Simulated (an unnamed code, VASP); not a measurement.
C in VASP and in the unnamed code

```
C
1.0
     0.00000    1.75906    1.78156
     1.75906    0.00000    1.78156
     1.75906    1.75906    0.00000
C
2
Direct
  0.00000 0.00000 0.00000
  0.25000 0.25000 0.25000
```

Alike in both runs: task single point; functional PBEsol; k mesh 10 × 10 × 10; no spin polarisation.

|  | VASP | unnamed code |
| --- | --- | --- |
| version | VASP 6.6.1 | unnamed code |
| potentials or method | VASP PAW PBE potentials, release 64 (C) | scalar-relativistic, plane waves, PAW |
| plane-wave cutoff (eV) | 600 | 600 |
| occupations | gaussian, width 0.01 eV | fixed |
| valence electrons in the cell | 8 | 8 |

|  | VASP | unnamed code | unnamed code less VASP |
| --- | --- | --- | --- |
| gap on the k mesh at the Fermi level (eV) | 3.93 | 3.94 | +0.009 |
| least direct gap on the mesh (eV) | 5.50 | 5.50 | +0.001 |

VASP's potentials were made for PBE, not for PBEsol, and the unnamed code warns of the same on its side.

How long it took:

|  | VASP | unnamed code |
| --- | --- | --- |
| wall time | not given | 0.68 s |
| run on | 1 core | 4 threads |
| processor | Intel Xeon 8259CL | Arm Neoverse V1 |
| launch command | `mpirun -np 1 vasp_std > vasp.out` | `dft run input.yaml --threads 4 --pin off --max-ram 10240MiB --backend cpu --events-out ev --progress --plain --runs-dir out` |

Each time is that of a single run on a host shared with other jobs, which can slow it. A time includes anything else that the run computed. The unnamed code was a development build. These times show the scale of the cost.
